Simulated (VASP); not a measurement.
# InSe in VASP: single point with PBE+D3(BJ)

Aim: the single point of InSe with PBE+D3(BJ).

All numbers are computed with VASP 6.6.1; they aren't measurements. Logs are shortened: lines on timing, memory, paths and dates and some standing lists are left out, and cuts for length are marked.

### 1 The cell of the first run

The cell holds a slab with vacuum, 8 atoms: a = 4.027 Å, b = 4.027 Å, c = 28.271 Å, α = 90.00°, β = 90.00°, γ = 120.00°.

### 2 Single point, PBE+D3(BJ) (layers slid over each other)

File INCAR:

```
SYSTEM = InSe
PREC = Accurate
ENCUT = 520
EDIFF = 1E-6
ISMEAR = 0
SIGMA = 0.05
LREAL = .False.
LASPH = .True.
NELM = 100
ALGO = Normal
ISIF = 2
LWAVE = .False.
LCHARG = .False.
LDIPOL = .True.
IDIPOL = 3
DIPOL = 0.5 0.5 0.412
GGA = PE
IVDW = 12
NBANDS = 48
```

File KPOINTS:

```
regular mesh
0
Gamma
  9 9 1
  0 0 0
```

File POSCAR:

```
InSe
1.0
    4.0266104108      0.0000000000      0.0000000000
   -2.0133052054      3.4871469069      0.0000000000
    0.0000000000      0.0000000000     28.2707105452
Se In
4 4
Direct
    0.0000000000      0.0000000000      0.1591753413
    0.0000000000      0.0000000000      0.3496677332
    0.8888888889      0.4444444444      0.4738244994
    0.8888888889      0.4444444444      0.6643168913
    0.6666666667      0.3333333333      0.2049979888
    0.6666666667      0.3333333333      0.3038451603
    0.2222222222      0.1111111111      0.5196471469
    0.2222222222      0.1111111111      0.6184943184
```

Potentials or basis: VASP PAW PBE potentials, release 64 (Se, In_d).

The run is started by

```console
$ cat potpaw_PBE.64/Se/POTCAR potpaw_PBE.64/In_d/POTCAR > POTCAR
$ mpirun -np 1 vasp_std > vasp.out
```

OUTCAR:

```text
SYSTEM = InSe
   PREC = Accurate
   ENCUT = 520
   EDIFF = 1E-6
   ISMEAR = 0
   LREAL = .False.
   LASPH = .True.
   NELM = 100
   ISIF = 2
   GGA = PE
   IVDW = 12
 IVDW          = 12

 ion  position               nearest neighbor table
   1  0.000  0.000  0.159-   5 2.66   5 2.66   5 2.66
   2  0.000  0.000  0.350-   6 2.66   6 2.66   6 2.66
   3  0.889  0.444  0.474-   7 2.66   7 2.66   7 2.66
   4  0.889  0.444  0.664-   8 2.66   8 2.66   8 2.66
   5  0.667  0.333  0.205-   1 2.66   1 2.66   1 2.66   6 2.79
   6  0.667  0.333  0.304-   2 2.66   2 2.66   2 2.66   5 2.79
   7  0.222  0.111  0.520-   3 2.66   3 2.66   3 2.66   8 2.79
   8  0.222  0.111  0.618-   4 2.66   4 2.66   4 2.66   7 2.79

  LATTYP: Found a hexagonal cell.
 ALAT       =     4.0266104108
 C/A-ratio  =     7.0209699129

  Lattice vectors:

 A1 = (   4.0266104108,   0.0000000000,   0.0000000000)
 A2 = (  -2.0133052054,   3.4871469069,   0.0000000000)
 A3 = (   0.0000000000,   0.0000000000,  28.2707105452)

Analysis of symmetry for initial positions (statically):
=====================================================================
 Subroutine PRICEL returns:
 Original cell was already a primitive cell.

 Routine SETGRP: Setting up the symmetry group for a
 hexagonal supercell.

 Subroutine GETGRP returns: Found  4 space group operations
 (whereof  2 operations were pure point group operations)
 out of a pool of 24 trial point group operations.

The static configuration has the point symmetry C_1h.
 The point group associated with its full space group is C_2h.

Analysis of symmetry for dynamics (positions and initial velocities):
=====================================================================
 Subroutine PRICEL returns:
 Original cell was already a primitive cell.

 Routine SETGRP: Setting up the symmetry group for a
 hexagonal supercell.

 Subroutine GETGRP returns: Found  4 space group operations
 (whereof  2 operations were pure point group operations)
 out of a pool of 24 trial point group operations.

The dynamic configuration has the point symmetry C_1h.
 The point group associated with its full space group is C_2h.

 Subroutine INISYM returns: Found  4 space group operations
 (whereof  2 operations are pure point group operations),
 and found     1 'primitive' translations

----------------------------------------------------------------------------------------

                                     Primitive cell

  volume of cell :     396.9598

  direct lattice vectors                    reciprocal lattice vectors
     4.026610411  0.000000000  0.000000000     0.248347840  0.143383693  0.000000000
    -2.013305205  3.487146907  0.000000000     0.000000000  0.286767385  0.000000000
     0.000000000  0.000000000 28.270710545     0.000000000  0.000000000  0.035372298

  length of vectors
     4.026610411  4.026610411 28.270710545     0.286767385  0.286767385  0.035372298

  position of ions in fractional coordinates (direct lattice)
     0.000000000  0.000000000  0.159175341
     0.000000000  0.000000000  0.349667733
     0.888888889  0.444444444  0.473824499
     0.888888889  0.444444444  0.664316891
     0.666666667  0.333333333  0.204997989
     0.666666667  0.333333333  0.303845160
     0.222222222  0.111111111  0.519647147
     0.222222222  0.111111111  0.618494318

  ion indices of the primitive-cell ions
   primitive index   ion index
                 1           1
                 2           2
                 3           3
                 4           4
                 5           5
                 6           6
                 7           7
                 8           8

----------------------------------------------------------------------------------------

 KPOINTS: regular mesh

Automatic generation of k-mesh.
 Grid dimensions read from file:
 generate k-points for:    9    9    1

 Generating k-lattice:

  Cartesian coordinates                     Fractional coordinates (reciprocal lattice)
     0.027594204  0.015931521  0.000000000     0.111111111 -0.000000000  0.000000000
     0.000000000  0.031863043  0.000000000     0.000000000  0.111111111  0.000000000
     0.000000000  0.000000000  0.035372298     0.000000000  0.000000000  1.000000000

  Length of vectors
     0.031863043  0.031863043  0.035372298

  Shift w.r.t. Gamma in fractional coordinates (k-lattice)
     0.000000000  0.000000000  0.000000000

 Subroutine IBZKPT returns following result:
 ===========================================

 Found     25 irreducible k-points:

 Following reciprocal coordinates:
            Coordinates               Weight
  0.000000  0.000000  0.000000      1.000000
  0.111111  0.000000  0.000000      2.000000
  0.000000  0.111111  0.000000      4.000000
  0.222222 -0.000000  0.000000      2.000000
  0.000000  0.222222  0.000000      4.000000
  0.333333  0.000000  0.000000      2.000000
[... 16 lines left out ...]
 -0.222222 -0.444444  0.000000      4.000000
  0.444444  0.333333  0.000000      4.000000
   k-points           NKPTS =     25   k-points in BZ     NKDIM =     25   number of bands    NBANDS=     48
   number of dos      NEDOS =    301   number of ions     NIONS =      8
   total plane-waves  NPLWV = 189000
   dimension x,y,z NGX =    30 NGY =   30 NGZ =  210
   dimension x,y,z NGXF=    60 NGYF=   60 NGZF=  420
   ions per type =               4   4
   NGX,Y,Z   is equivalent  to a cutoff of  12.39, 12.39, 12.35 a.u.
   NGXF,Y,Z  is equivalent  to a cutoff of  24.77, 24.77, 24.70 a.u.
 SYSTEM =  InSe
   PREC   = accura    normal or accurate (medium, high low for compatibility)
   ISTART =      0    job   : 0-new  1-cont  2-samecut
   ICHARG =      2    charge: 1-file 2-atom 10-const
   ISPIN  =      1    spin polarized calculation?
   LNONCOLLINEAR =      F non collinear calculations
   LSORBIT =      F    spin-orbit coupling
   LASPH  =      T    aspherical Exc in radial PAW
   ENCUT  =  520.0 eV  38.22 Ry    6.18 a.u.   7.49  7.49 52.56*2*pi/ulx,y,z
   NELM   =    100;   NELMIN=  2; NELMDL= -5     # of ELM steps
   EDIFF  = 0.1E-05   stopping-criterion for ELM
   LREAL  =      F    real-space projection
   EDIFFG = 0.1E-04   stopping-criterion for IOM
   NSW    =      0    number of steps for IOM
   IBRION =     -1    ionic relax: 0-MD 1-quasi-New 2-CG
   NFREE  =      0    steps in history (QN), initial steepest desc. (CG)
   ISIF   =      2    stress and relaxation
   ISYM   =      2    0-nonsym 1-usesym 2-fastsym
   POTIM  = 0.5000    time-step for ionic-motion
   TEBEG  =    0.0;   TEEND  =   0.0 temperature during run
   PSTRESS=    0.0 pullay stress
   NELECT =      76.0000    total number of electrons
   NUPDOWN=      -1.0000    fix difference up-down
   EMIN   =  10.00;   EMAX   =-10.00  energy-range for DOS
   EFERMI =   0.00;   METHOD = LEGACY
   ISMEAR =     0;   SIGMA  =   0.05  broadening in eV -4-tet -1-fermi 0-gaus
   EFERMI_NEDOS =   21; number of points for ismear=-14 and -15
   IALGO  =     38    algorithm
   IMIX   =      4    mixing-type and parameters
     AMIX     =   0.40;   BMIX     =  1.00
     AMIX_MAG =   1.60;   BMIX_MAG =  1.00
  volume/ion in A,a.u.               =      49.62       334.85
  Fermi-wavevector in a.u.,A,eV,Ry     =   0.943548  1.783047 12.113024  0.890282
  Thomas-Fermi vector in A             =   2.071266
   LORBIT       =      0    0 simple, 1 ext, 2 COOP (PROOUT), +10 PAW based schemes
   GGA     = PE    functional components
   LHFCALC =     F    Hartree Fock is set to
   AEXX    =    0.0000 exact exchange contribution
   IVDW    =    12    specifies the selected vdW correction
   LEPSILON=     F    determine dielectric tensor
   LRPA    =     F    only Hartree local field effects (RPA)
 non-spin polarized calculation
 Gauss-broadening in eV      SIGMA  =   0.05
  energy-cutoff  :      520.00
  volume of cell :      396.96
 maximum number of plane-waves:     10749
 NGX is ok and might be reduce to    30

 dipolmoment           0.000000      0.000000      0.000000 electrons x Angstroem

 number of electron      75.9999999 magnetization

 dipolmoment           0.000000      0.000000     -0.000024 electrons x Angstroem

 Free energy of the ion-electron system (eV)
  ---------------------------------------------------
  ext. energy  EPLUGINS =         0.00000000
  ---------------------------------------------------
  free energy    TOTEN  =       -28.40140274 eV

  energy without entropy =      -28.40140274  energy(sigma->0) =      -28.40140274

 E-fermi :   0.0075     XC(G=0):  -5.6817

 val. band max:       -0.2676299242   @ k =   0.1111   0.0000   0.0000
 cond. band min:       0.9447646986   @ k =   0.0000   0.0000   0.0000
 fundamental gap:      1.2123946228
 Fermi energy:         0.0074757991

 k-point     1 :       0.0000    0.0000    0.0000
  band No.  band energies     occupation
      1     -14.5179      2.00000
      2     -14.5178      2.00000
      3     -14.3346      2.00000
      4     -14.3345      2.00000
      5     -14.3344      2.00000
      6     -14.3343      2.00000
[... 40 lines left out ...]
     47       5.0310      0.00000
     48       5.2005      0.00000

 k-point     2 :       0.1111    0.0000    0.0000
  band No.  band energies     occupation
      1     -14.5173      2.00000
      2     -14.5171      2.00000
      3     -14.3748      2.00000
      4     -14.3735      2.00000
      5     -14.3327      2.00000
      6     -14.3326      2.00000
[... 40 lines left out ...]
     47       5.0756      0.00000
     48       5.2190      0.00000

 k-point     3 :       0.0000    0.1111    0.0000
  band No.  band energies     occupation
      1     -14.5173      2.00000
      2     -14.5171      2.00000
      3     -14.3747      2.00000
      4     -14.3735      2.00000
      5     -14.3328      2.00000
      6     -14.3326      2.00000
[... 1060 lines left out ...]
     47       5.2707      0.00000
     48       5.3391      0.00000

 k-point    24 :       0.4444    0.3333    0.0000
  band No.  band energies     occupation
      1     -14.6232      2.00000
      2     -14.6215      2.00000
      3     -14.5250      2.00000
      4     -14.5234      2.00000
      5     -14.4610      2.00000
      6     -14.4607      2.00000
[... 40 lines left out ...]
     47       5.2620      0.00000
     48       5.3412      0.00000

 [... further k-points ...]

------------------------ aborting loop because EDIFF is reached ----------------------------------------

 vacuum level on the upper side and lower side of the slab       (xc-potential included)        -0.124        -0.123

 Edisp (eV)   -1.99526

 E8    (eV) :    -0.9356

  FORCE on cell =-STRESS in cart. coord.  units (eV):
  Direction    XX          YY          ZZ          XY          YZ          ZX
  --------------------------------------------------------------------------------------
  -------------------------------------------------------------------------------------
  Total      -0.08537    -0.03406    -0.44536    -0.04443    -0.01703    -0.02950
  in kB      -0.34454    -0.13745    -1.79752    -0.17934    -0.06873    -0.11905
  external pressure =       -0.76 kB  Pullay stress =        0.00 kB

 VOLUME and BASIS-vectors are now :
 -----------------------------------------------------------------------------
  energy-cutoff  :      520.00
  volume of cell :      396.96
      direct lattice vectors                 reciprocal lattice vectors
     4.026610411  0.000000000  0.000000000     0.248347840  0.143383693  0.000000000
    -2.013305205  3.487146907  0.000000000     0.000000000  0.286767385  0.000000000
     0.000000000  0.000000000 28.270710545     0.000000000  0.000000000  0.035372298

 POSITION                                       TOTAL-FORCE (eV/Angst)
 -----------------------------------------------------------------------------------
      0.00000      0.00000      4.50000         0.000008      0.000005     -0.011969
      0.00000      0.00000      9.88536         0.001960      0.001132      0.068788
      2.68441      1.54984     13.39536        -0.001960     -0.001132     -0.068788
      2.68441      1.54984     18.78071        -0.000008     -0.000005      0.011969
      2.01331      1.16238      5.79544        -0.000026     -0.000015      0.014367
      2.01331      1.16238      8.58992         0.003749      0.002164      0.023143
      0.67110      0.38746     14.69079        -0.003749     -0.002164     -0.023143
      0.67110      0.38746     17.48527         0.000026      0.000015     -0.014367
 -----------------------------------------------------------------------------------
    total drift:                               -0.000000      0.000001     -0.003066

  FREE ENERGIE OF THE ION-ELECTRON SYSTEM (eV)
  ---------------------------------------------------
  free  energy   TOTEN  =       -30.3966634884 eV

  energy  without entropy=      -30.3966634884  energy(sigma->0) =      -30.39666349

 vacuum level on the upper side and lower side of the slab         5.413         5.413
```

It took 19 min on 1 thread of Intel Xeon (Emerald Rapids), shared host; peak memory 0.67 GiB.

Results:

* Free energy: -30.3967 eV
* Largest force: 0.069 eV/Å
* Band gap on the k mesh: 1.21 eV (least direct gap 1.26 eV)
* Dispersion energy per atom: -0.249 eV

Forces in eV/Å, atoms in the order of the input:
```
Se   0.000  0.000 -0.012
Se   0.002  0.001  0.069
Se  -0.002 -0.001 -0.069
Se   0.000  0.000  0.012
In   0.000  0.000  0.014
In   0.004  0.002  0.023
In  -0.004 -0.002 -0.023
In   0.000  0.000 -0.014
```

Caveat: the cell differs from its parent crystal (layers slid over each other); spin-orbit coupling is left out, which moves the levels of the heavy elements.
